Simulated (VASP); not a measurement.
# PbS (Cmcm) in VASP: elastic constants with LDA

Aim: the elastic constants of PbS with LDA.

All numbers are computed with VASP 6.6.1; they aren't measurements. Logs are shortened: lines on timing, memory, paths and dates and some standing lists are left out, and cuts for length are marked.

### Step 1. The cell of the first run

It takes space group Cmcm (No. 63, orthorhombic). The conventional cell has a = 4.160 Å, b = 11.983 Å, c = 4.279 Å, α = 90.00°, β = 90.00°, γ = 90.00°. Within 3.5 Å of Pb (site symmetry m2m) lie 5 S at 2.69 to 2.99 Å. Within 3.5 Å of S (site symmetry m2m) lie 5 Pb at 2.69 to 2.99 Å.

### Step 2. Elastic constants, LDA

File INCAR:

```
PREC = Accurate ; ENCUT = 600
EDIFF = 1E-8 ; ISMEAR = 0
SIGMA = 0.01 ; LREAL = F
LASPH = T ; NELM = 80
ALGO = Normal ; ISIF = 3
LWAVE = F ; LCHARG = T
GGA = CA ; NBANDS = 28
IBRION = 6 ; NFREE = 2
POTIM = 0.015 ; NSW = 1
```

File KPOINTS:

```
Automatic mesh
0
Gamma
  5 5 5
```

File POSCAR:

```
PbS
1.0
    2.0799526950     -5.9912968650      0.0000000000
    2.0799526950      5.9912968650      0.0000000000
    0.0000000000      0.0000000000      4.2793209400
Pb S
2 2
Direct
    0.1305633500      0.8694366500      0.2500000000
    0.8694366500      0.1305633500      0.7500000000
    0.3547970900      0.6452029100      0.2500000000
    0.6452029100      0.3547970900      0.7500000000
```

Potentials or basis: VASP PAW LDA potentials, release 64 (Pb_d, S).

Command:

```sh
> cat potpaw_LDA.64/Pb_d/POTCAR potpaw_LDA.64/S/POTCAR > POTCAR
> mpirun -np 1 vasp_std > vasp.out
```

OUTCAR:

```text
PREC = Accurate
   ENCUT = 600
   EDIFF = 1E-8
   ISMEAR = 0
   LREAL = F
   LASPH = T
   NELM = 80
   ISIF = 3
   GGA = CA
   IBRION = 6
   NFREE = 2
   POTIM = 0.015
   NSW = 1

 ion  position               nearest neighbor table
   1  0.131  0.869  0.250-   3 2.69   4 2.99   4 2.99   4 2.99   4 2.99   2 3.79   2 3.79   2 4.13
                             2 4.13   2 4.13   2 4.13
   2  0.869  0.131  0.750-   4 2.69   3 2.99   3 2.99   3 2.99   3 2.99   1 3.79   1 3.79   1 4.13
                             1 4.13   1 4.13   1 4.13
   3  0.355  0.645  0.250-   1 2.69   2 2.99   2 2.99   2 2.99   2 2.99
   4  0.645  0.355  0.750-   2 2.69   1 2.99   1 2.99   1 2.99   1 2.99

  LATTYP: Found a base centered orthorhombic cell.
 ALAT       =     4.1599053900
 B/A-ratio  =     2.8804966956
 C/A-ratio  =     1.0287063139

  Lattice vectors:

 A1 = (   2.0799526950,  -5.9912968650,   0.0000000000)
 A2 = (   2.0799526950,   5.9912968650,   0.0000000000)
 A3 = (   0.0000000000,   0.0000000000,   4.2793209400)

Analysis of symmetry for initial positions (statically):
=====================================================================
 Subroutine PRICEL returns:
 Original cell was already a primitive cell.

 Routine SETGRP: Setting up the symmetry group for a
 base centered orthorhombic supercell.

 Subroutine GETGRP returns: Found  8 space group operations
 (whereof  4 operations were pure point group operations)
 out of a pool of  8 trial point group operations.

The static configuration has the point symmetry C_2h.
 The point group associated with its full space group is D_2h.

Analysis of symmetry for dynamics (positions and initial velocities):
=====================================================================
 Subroutine PRICEL returns:
 Original cell was already a primitive cell.

 Routine SETGRP: Setting up the symmetry group for a
[... 1113 lines left out ...]

 [... further k-points ...]

------------------------ aborting loop because EDIFF is reached ----------------------------------------

  FORCE on cell =-STRESS in cart. coord.  units (eV):
  Direction    XX          YY          ZZ          XY          YZ          ZX
  --------------------------------------------------------------------------------------
  -------------------------------------------------------------------------------------
  Total       -2.3100444     -2.0038028     -2.4999763      0.0000000     -0.0399461      0.0000000
  in kB      -34.7017799    -30.1013804    -37.5549617      0.0000000     -0.6000754      0.0000000
  external PRESSURE =     -34.1193740 kB  Pullay stress =       0.0000000 kB
[... 19 lines left out ...]
  FREE ENERGIE OF THE ION-ELECTRON SYSTEM (eV)
  ---------------------------------------------------
  free  energy   TOTEN  =       -19.7712688424 eV

  energy  without entropy=      -19.7712688424  energy(sigma->0) =      -19.77126884

 INTERNAL STRAIN TENSORS FROM STRAINED CELLS
 ============================================

 INTERNAL STRAIN TENSOR FOR ION    1 for displacements in x,y,z  (eV/Angst):
          X           Y           Z          XY          YZ          ZX
  --------------------------------------------------------------------------------
  x     0.00000     0.00000     0.00000    -1.34373     0.00000    -0.00000
  y    -3.57807   -11.54661    -2.83557    -0.00087    -0.00017    -0.00001
  z    -0.00000    -0.00000     0.00000     0.00000    -0.38700    -0.00000

 INTERNAL STRAIN TENSORS FROM DISPLACED ATOMS
 ============================================

 INTERNAL STRAIN TENSOR FOR ION    1 for displacements in x,y,z  (eV/Angst):
          X           Y           Z          XY          YZ          ZX
  --------------------------------------------------------------------------------
  x     0.00000     0.00000     0.00000    -1.44478     0.00000     0.00000
  y    -3.57192   -11.60839    -2.82933     0.00000     0.00000     0.00000
  z    -0.00000    -0.00000    -0.00000     0.00000    -0.38812     0.00000

 INTERNAL STRAIN TENSOR FOR ION    4 for displacements in x,y,z  (eV/Angst):
          X           Y           Z          XY          YZ          ZX
  --------------------------------------------------------------------------------
  x     0.00000     0.00000     0.00000    -2.02952     0.00000     0.00000
  y    -1.31876    -9.77365     0.07097     0.00000     0.00000     0.00000
  z     0.00000    -0.00000     0.00000     0.00000    -2.66544     0.00000

 Eigenvectors and eigenvalues of the dynamical matrix
 ----------------------------------------------------

   1 f  =    5.984888 THz    37.604163 2PiTHz  199.634390 cm-1    24.751499 meV
             X         Y         Z           dx          dy          dz
      2.079953  4.426809  1.069830     0.000000    0.258807    0.000000
      2.079953 -4.426809  3.209491     0.000000    0.258807   -0.000000
      2.079953  1.739907  1.069830    -0.000000   -0.658042    0.000000
      2.079953 -1.739907  3.209491     0.000000   -0.658042    0.000000
[... 71 lines left out ...]
  12 f/i=    1.647182 THz    10.349552 2PiTHz   54.944088 cm-1     6.812196 meV
             X         Y         Z           dx          dy          dz
      2.079953  4.426809  1.069830     0.000000   -0.000000   -0.254845
      2.079953 -4.426809  3.209491     0.000000   -0.000000   -0.254845
      2.079953  1.739907  1.069830    -0.000000   -0.000000    0.659586
      2.079953 -1.739907  3.209491    -0.000000   -0.000000    0.659586

--------------------------------------------------------------------------------------------------------

 ELASTIC MODULI CONTR FROM IONIC RELAXATION (kBar)
 Direction    XX          YY          ZZ          XY          YZ          ZX
 --------------------------------------------------------------------------------
 XX         -68.1645   -192.0693    -59.9818      0.0000      0.0000      0.0000
 YY        -192.0693   -855.8518   -105.0496      0.0000     -0.0000      0.0000
 ZZ         -59.9818   -105.0496    -65.7837      0.0000      0.0000      0.0000
 XY           0.0000      0.0000      0.0000   -227.1999      0.0000      0.0000
 YZ           0.0000     -0.0000      0.0000      0.0000   -106.0011      0.0000
 ZX           0.0000      0.0000      0.0000      0.0000      0.0000      0.0000
 --------------------------------------------------------------------------------

 TOTAL ELASTIC MODULI (kBar)
 Direction    XX          YY          ZZ          XY          YZ          ZX
 --------------------------------------------------------------------------------
 XX         834.6231      7.7331    406.1154      0.0000      0.0000      0.0000
 YY           7.7331    231.3263     99.7025      0.0000     -0.0000      0.0000
 ZZ         406.1154     99.7025    811.1792      0.0000      0.0000      0.0000
 XY           0.0000      0.0000      0.0000    -91.4617      0.0000      0.0000
 YZ           0.0000     -0.0000      0.0000      0.0000     85.9937      0.0000
 ZX           0.0000      0.0000      0.0000      0.0000      0.0000    516.7933
 --------------------------------------------------------------------------------
```

stdout:

```text
POSCAR found type information on POSCAR PbS
 POSCAR found :  2 types and       4 ions
 scaLAPACK will be used
 LDA part: xc-table for (Slater(with rela. corr.)+CA(PZ))
 , standard interpolation
 POSCAR, INCAR and KPOINTS ok, starting setup
 FFT: planning ... GRIDC
 FFT: planning ... GRID_SOFT
 FFT: planning ... GRID
 WAVECAR not read
 entering main loop
 Found     6 degrees of freedom:
 Adding 6 more for cell shape distortion
 Finite differences POTIM= 0.01500 DOF=  12
 bond charge predicted
 Finite differences progress:
 bond charge predicted
 Finite differences progress:
 bond charge predicted
 Finite differences progress:
 bond charge predicted
 Finite differences progress:
 bond charge predicted
 Finite differences progress:
 bond charge predicted
 Finite differences progress:
 bond charge predicted
 Finite differences progress:
 bond charge predicted
 Finite differences progress:
 bond charge predicted
 Finite differences progress:
 bond charge predicted
 Finite differences progress:
 bond charge predicted
 Finite differences progress:
 bond charge predicted
 Finite differences progress:
 bond charge predicted
 Finite differences progress:
 bond charge predicted
 Finite differences progress:
 bond charge predicted
 Finite differences progress:
 bond charge predicted
 Finite differences progress:
 bond charge predicted
 Finite differences progress:
 bond charge predicted
 Finite differences progress:
 bond charge predicted
 Finite differences progress:
 bond charge predicted
 Finite differences progress:
 bond charge predicted
 Finite differences progress:
 bond charge predicted
 Finite differences progress:
 bond charge predicted
 Finite differences progress:
 bond charge predicted
 Finite differences progress:
```

It took 25 min on 1 thread of Intel Xeon 6975P-C (Granite Rapids), shared host; peak memory 0.45 GiB.

What came out:

| Property | Result |
| --- | --- |
| Voigt bulk modulus | 29 GPa |
| Highest phonon frequency at Γ, LO-TO splitting left out | 200 cm⁻¹ |
| Most unstable mode | 55i cm⁻¹ |

Phonon frequencies in cm⁻¹ (negative: imaginary):
```tsv
q point	frequencies
(0.000, 0.000, 0.000)	-55 -21 0 0 0 22 33 68 134 137 198 200
```

Elastic tensor in Voigt notation (GPa, in the Cartesian axes of the cell as first typed):
```
80 -2 37  0  0  0
-2 20  7  0  0  0
37  7 77  0  0  0
 0  0  0  9  0  0
 0  0  0  0 52  0
 0  0  0  0  0 -9
```

Clamped-ion elastic tensor (GPa):
```
 87  17  43   0   0   0
 17 106  17   0   0   0
 43  17  84   0   0   0
  0   0   0  19   0   0
  0   0   0   0  52   0
  0   0   0   0   0  14
```

Note on the elastic constants: the pressures along x, y and z are −3.5, −3.0 and −3.8 GPa, from the first "in kB" line of OUTCAR. That line isn't among those quoted here. VASP's IBRION = 6 tables leave the pressure out of the nine constants of the upper-left block (C11, C12, …, C33). This is a convention, and it matters only for a stressed cell: the moduli and the test of stability need the slopes of stress against strain, which include it. So each of those nine had the mean of the pressures along its two axes added, and the others, such as C44, are unchanged. For a stress that isn't hydrostatic this is approximate, and the constants may still be off by about 0.75 GPa. That makes C11 80 GPa in place of 83, and the Voigt bulk modulus 29 GPa in place of 32. The table in the OUTCAR excerpt is as VASP printed it.

Caveat: the cell is under stress, which shifts elastic constants; some modes are imaginary; the elastic tensor has a negative eigenvalue, so either the cell is unstable as it stands or the mesh is too thin; spin-orbit coupling is left out, which moves the levels of the heavy elements.
